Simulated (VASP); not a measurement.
# B2Te (P6_3mc) in VASP: single point with PBE

Aim: the single point of B2Te with PBE.

Everything below comes from runs of VASP 6.6.1. Logs are shortened: lines on timing, memory, paths and dates and some standing lists are left out, and cuts for length are marked.

## 1. The cell of the first run

It takes space group P6_3mc (No. 186, hexagonal). Conventional cell: a = 3.117 Å, b = 3.117 Å, c = 10.798 Å, α = 90.00°, β = 90.00°, γ = 120.00°. Within 2.4 Å of B (site symmetry 3m) lie 3 B at 1.80 Å. B (site symmetry 3m) has 3 B at 1.80 Å and 1 Te at 2.24 Å within 2.4 Å. Te (site symmetry 3m) has 4 B at 2.24 to 2.94 Å and 6 Te at 3.12 Å within 3.2 Å.

The cell was generated, and may not be a known phase.

## 2. Single point, PBE

Contents of INCAR:

```
SYSTEM = B2Te
ALGO = Normal
EDIFF = 1E-6
ENCUT = 500
GGA = PE
GGA_COMPAT = .FALSE.
ISIF = 2
ISMEAR = 0
LASPH = .TRUE.
LCHARG = .FALSE.
LREAL = .FALSE.
LWAVE = .FALSE.
NBANDS = 21
NELM = 120
PREC = Accurate
SIGMA = 0.1
```

Contents of KPOINTS:

```
k-points
0
G
  12 12 4
  0 0 0
```

Contents of POSCAR:

```
B2Te
1.0
    3.1169440733      0.0000000000      0.0000000000
   -1.5584720367      2.6993527497      0.0000000000
    0.0000000000      0.0000000000     10.7980531646
B Te
4 2
Direct
    0.0000000000      0.0000000000      0.7408182707
    0.0000000000      0.0000000000      0.2408182707
    0.6666666667      0.3333333333      0.2334177424
    0.3333333333      0.6666666667      0.7334177424
    0.3333333333      0.6666666667      0.5257649968
    0.6666666667      0.3333333333      0.0257649968
```

Potentials or basis: VASP PAW PBE potentials, release 64 (B, Te).

The run is started by

```sh
$ cat potpaw_PBE.64/B/POTCAR potpaw_PBE.64/Te/POTCAR > POTCAR
$ mpirun -np 1 vasp_std > vasp.out
```

OUTCAR:

```text
SYSTEM = B2Te
   EDIFF = 1E-6
   ENCUT = 500
   GGA = PE
   ISIF = 2
   ISMEAR = 0
   LASPH = .TRUE.
   LREAL = .FALSE.
   NELM = 120
   PREC = Accurate

 ion  position               nearest neighbor table
   1  0.000  0.000  0.741-   4 1.80   4 1.80   4 1.80
   2  0.000  0.000  0.241-   3 1.80   3 1.80   3 1.80
   3  0.667  0.333  0.233-   2 1.80   2 1.80   2 1.80   6 2.24
   4  0.333  0.667  0.733-   1 1.80   1 1.80   1 1.80   5 2.24
   5  0.333  0.667  0.526-   4 2.24
   6  0.667  0.333  0.026-   3 2.24

  LATTYP: Found a hexagonal cell.
 ALAT       =     3.1169440733
 C/A-ratio  =     3.4643076394

  Lattice vectors:

 A1 = (   3.1169440733,   0.0000000000,   0.0000000000)
 A2 = (  -1.5584720367,   2.6993527497,   0.0000000000)
 A3 = (   0.0000000000,   0.0000000000,  10.7980531646)

Analysis of symmetry for initial positions (statically):
=====================================================================
 Subroutine PRICEL returns:
 Original cell was already a primitive cell.

 Routine SETGRP: Setting up the symmetry group for a
 hexagonal supercell.

 Subroutine GETGRP returns: Found 12 space group operations
 (whereof  6 operations were pure point group operations)
 out of a pool of 24 trial point group operations.

The static configuration has the point symmetry C_3v.
 The point group associated with its full space group is C_6v.

Analysis of symmetry for dynamics (positions and initial velocities):
=====================================================================
 Subroutine PRICEL returns:
 Original cell was already a primitive cell.

 Routine SETGRP: Setting up the symmetry group for a
 hexagonal supercell.

 Subroutine GETGRP returns: Found 12 space group operations
 (whereof  6 operations were pure point group operations)
 out of a pool of 24 trial point group operations.

The dynamic configuration has the point symmetry C_3v.
 The point group associated with its full space group is C_6v.

 Subroutine INISYM returns: Found 12 space group operations
 (whereof  6 operations are pure point group operations),
 and found     1 'primitive' translations

----------------------------------------------------------------------------------------

                                     Primitive cell

  volume of cell :      90.8519

  direct lattice vectors                    reciprocal lattice vectors
     3.116944073  0.000000000  0.000000000     0.320827059  0.185229589  0.000000000
    -1.558472037  2.699352750  0.000000000     0.000000000  0.370459178  0.000000000
     0.000000000  0.000000000 10.798053165     0.000000000  0.000000000  0.092609287

  length of vectors
     3.116944073  3.116944073 10.798053165     0.370459178  0.370459178  0.092609287

  position of ions in fractional coordinates (direct lattice)
     0.000000000  0.000000000  0.740818271
     0.000000000  0.000000000  0.240818271
     0.666666667  0.333333333  0.233417742
     0.333333333  0.666666667  0.733417742
     0.333333333  0.666666667  0.525764997
     0.666666667  0.333333333  0.025764997

  ion indices of the primitive-cell ions
   primitive index   ion index
                 1           1
                 2           2
                 3           3
                 4           4
                 5           5
                 6           6

----------------------------------------------------------------------------------------

 KPOINTS: k-points

Automatic generation of k-mesh.
 Grid dimensions read from file:
 generate k-points for:   12   12    4

 Generating k-lattice:

  Cartesian coordinates                     Fractional coordinates (reciprocal lattice)
     0.026735588  0.015435799  0.000000000     0.083333333  0.000000000  0.000000000
     0.000000000  0.030871598  0.000000000     0.000000000  0.083333333  0.000000000
     0.000000000  0.000000000  0.023152322     0.000000000  0.000000000  0.250000000

  Length of vectors
     0.030871598  0.030871598  0.023152322

  Shift w.r.t. Gamma in fractional coordinates (k-lattice)
     0.000000000  0.000000000  0.000000000

 Subroutine IBZKPT returns following result:
 ===========================================

 Found     57 irreducible k-points:

 Following reciprocal coordinates:
            Coordinates               Weight
  0.000000  0.000000  0.000000      1.000000
  0.083333  0.000000  0.000000      6.000000
  0.166667  0.000000  0.000000      6.000000
  0.250000  0.000000  0.000000      6.000000
  0.333333  0.000000  0.000000      6.000000
  0.416667  0.000000  0.000000      6.000000
[... 16 lines left out ...]
  0.250000  0.000000  0.250000     12.000000
  0.333333  0.000000  0.250000     12.000000
 [... further k-points ...]
   k-points           NKPTS =     57   k-points in BZ     NKDIM =     57   number of bands    NBANDS=     21
   number of dos      NEDOS =    301   number of ions     NIONS =      6
   total plane-waves  NPLWV =  46080
   dimension x,y,z NGX =    24 NGY =   24 NGZ =   80
   dimension x,y,z NGXF=    48 NGYF=   48 NGZF=  160
   ions per type =               4   2
   NGX,Y,Z   is equivalent  to a cutoff of  12.80, 12.80, 12.32 a.u.
   NGXF,Y,Z  is equivalent  to a cutoff of  25.60, 25.60, 24.63 a.u.
 SYSTEM =  B2Te
   PREC   = accura    normal or accurate (medium, high low for compatibility)
   ISTART =      0    job   : 0-new  1-cont  2-samecut
   ICHARG =      2    charge: 1-file 2-atom 10-const
   ISPIN  =      1    spin polarized calculation?
   LNONCOLLINEAR =      F non collinear calculations
   LSORBIT =      F    spin-orbit coupling
   LASPH  =      T    aspherical Exc in radial PAW
   ENCUT  =  500.0 eV  36.75 Ry    6.06 a.u.   5.68  5.68 19.69*2*pi/ulx,y,z
   NELM   =    120;   NELMIN=  2; NELMDL= -5     # of ELM steps
   EDIFF  = 0.1E-05   stopping-criterion for ELM
   LREAL  =      F    real-space projection
   EDIFFG = 0.1E-04   stopping-criterion for IOM
   NSW    =      0    number of steps for IOM
   IBRION =     -1    ionic relax: 0-MD 1-quasi-New 2-CG
   NFREE  =      0    steps in history (QN), initial steepest desc. (CG)
   ISIF   =      2    stress and relaxation
   ISYM   =      2    0-nonsym 1-usesym 2-fastsym
   POTIM  = 0.5000    time-step for ionic-motion
   TEBEG  =    0.0;   TEEND  =   0.0 temperature during run
   PSTRESS=    0.0 pullay stress
   NELECT =      24.0000    total number of electrons
   NUPDOWN=      -1.0000    fix difference up-down
   EMIN   =  10.00;   EMAX   =-10.00  energy-range for DOS
   EFERMI =   0.00;   METHOD = LEGACY
   ISMEAR =     0;   SIGMA  =   0.10  broadening in eV -4-tet -1-fermi 0-gaus
   EFERMI_NEDOS =   21; number of points for ismear=-14 and -15
   IALGO  =     38    algorithm
   IMIX   =      4    mixing-type and parameters
     AMIX     =   0.40;   BMIX     =  1.00
     AMIX_MAG =   1.60;   BMIX_MAG =  1.00
  volume/ion in A,a.u.               =      15.14       102.18
  Fermi-wavevector in a.u.,A,eV,Ry     =   1.050430  1.985025 15.012718  1.103404
  Thomas-Fermi vector in A             =   2.185433
   LORBIT       =      0    0 simple, 1 ext, 2 COOP (PROOUT), +10 PAW based schemes
   GGA     = PE    functional components
   LHFCALC =     F    Hartree Fock is set to
   AEXX    =    0.0000 exact exchange contribution
   IVDW    =     0    specifies the selected vdW correction
   LEPSILON=     F    determine dielectric tensor
   LRPA    =     F    only Hartree local field effects (RPA)
 non-spin polarized calculation
 Gauss-broadening in eV      SIGMA  =   0.10
  energy-cutoff  :      500.00
  volume of cell :       90.85
 maximum number of plane-waves:      2327
 NGX is ok and might be reduce to    24

 number of electron      24.0000000 magnetization

 Free energy of the ion-electron system (eV)
  ---------------------------------------------------
  ext. energy  EPLUGINS =         0.00000000
  ---------------------------------------------------
  free energy    TOTEN  =       -29.01365208 eV

  energy without entropy =      -29.00121113  energy(sigma->0) =      -29.00743161

 E-fermi :   6.6179     XC(G=0): -10.3837

 val. band max:        6.6171640797   @ k =   0.0833   0.0833   0.2500
 cond. band min:       6.6297495201   @ k =   0.0833   0.0833   0.5000
 fundamental gap:      0.0125854404
 Fermi energy:         6.6179394674

 k-point     1 :       0.0000    0.0000    0.0000
  band No.  band energies     occupation
      1      -8.2905      2.00000
      2      -8.1401      2.00000
      3      -3.9218      2.00000
      4      -2.8417      2.00000
      5       0.4721      2.00000
      6       3.4438      2.00000
[... 13 lines left out ...]
     20      14.3036      0.00000
     21      14.5755      0.00000

 k-point     2 :       0.0833    0.0000    0.0000
  band No.  band energies     occupation
      1      -8.1559      2.00000
      2      -8.0049      2.00000
      3      -3.8055      2.00000
      4      -2.7318      2.00000
      5       0.5985      2.00000
      6       3.5439      2.00000
[... 13 lines left out ...]
     20      14.5100      0.00000
     21      14.7303      0.00000

 k-point     3 :       0.1667    0.0000    0.0000
  band No.  band energies     occupation
      1      -7.7552      2.00000
      2      -7.6030      2.00000
      3      -3.4581      2.00000
      4      -2.4044      2.00000
      5       0.9679      2.00000
      6       3.8051      2.00000
[... 13 lines left out ...]
     20      14.3680      0.00000
     21      15.5058      0.00000
[... 457 lines left out ...]
 k-point    23 :       0.2500    0.0000    0.2500
  band No.  band energies     occupation
      1      -7.0809      2.00000
      2      -6.9729      2.00000
      3      -2.7650      2.00000
      4      -2.0614      2.00000
      5       1.8508      2.00000
      6       3.1543      2.00000
[... 13 lines left out ...]
     20      13.4665      0.00000
     21      14.9109      0.00000

 k-point    24 :       0.3333    0.0000    0.2500
  band No.  band energies     occupation
      1      -6.2133      2.00000
      2      -6.1084      2.00000
      3      -1.9878      2.00000
      4      -1.3367      2.00000
      5       1.3462      2.00000
      6       1.4721      2.00000
[... 13 lines left out ...]
     20      12.7736      0.00000
     21      14.3946      0.00000

 [... further k-points ...]
[... 5 lines left out ...]
  --------------------------------------------------------------------------------------
  -------------------------------------------------------------------------------------
  Total       -0.0428063     -0.0428063      0.0418056      0.0000000      0.0000000      0.0000000
  in kB       -0.7548905     -0.7548905      0.7372431      0.0000000      0.0000000      0.0000000
  external PRESSURE =      -0.2575126 kB  Pullay stress =       0.0000000 kB

 VOLUME and BASIS-vectors are now :
 -----------------------------------------------------------------------------
  energy-cutoff  :      500.00
  volume of cell :       90.85
      direct lattice vectors                 reciprocal lattice vectors
     3.116944073  0.000000000  0.000000000     0.320827059  0.185229589  0.000000000
    -1.558472037  2.699352750  0.000000000     0.000000000  0.370459178  0.000000000
     0.000000000  0.000000000 10.798053165     0.000000000  0.000000000  0.092609287

 POSITION                                       TOTAL-FORCE (eV/Angst)
 -----------------------------------------------------------------------------------
      0.00000      0.00000      7.99940         0.000000      0.000000     -0.004623
      0.00000      0.00000      2.60037        -0.000000      0.000000     -0.004623
      1.55847      0.89978      2.52046        -0.000000      0.000000      0.022170
     -0.00000      1.79957      7.91948         0.000000      0.000000      0.022170
     -0.00000      1.79957      5.67724        -0.000000      0.000000     -0.017546
      1.55847      0.89978      0.27821         0.000000     -0.000000     -0.017546
 -----------------------------------------------------------------------------------
    total drift:                                0.000000      0.000000     -0.001506

  FREE ENERGIE OF THE ION-ELECTRON SYSTEM (eV)
  ---------------------------------------------------
  free  energy   TOTEN  =       -29.0136520797 eV

  energy  without entropy=      -29.0012111312  energy(sigma->0) =      -29.00743161
```

Wall time 49 s (1 thread of Intel Xeon (Emerald Rapids), shared host); peak memory 0.25 GiB.

What came out:

| Item | Value |
| --- | --- |
| Free energy | -29.0137 eV |
| Pressure | 0.0 GPa |
| Largest force | 0.022 eV/Å |
| Band gap on the k mesh | zero (bands 12 and 13 overlap by 5.58 eV) |

Forces on the atoms (eV/Å):
```
B    0.000  0.000 -0.005
B    0.000  0.000 -0.005
B    0.000  0.000  0.022
B    0.000  0.000  0.022
Te   0.000  0.000 -0.018
Te   0.000  0.000 -0.018
```

Caveat: spin-orbit coupling is left out, which moves the levels of the heavy elements; this functional lacks dispersion, which binds layers or chains, so the pressure and a relaxed spacing across them are unreliable.
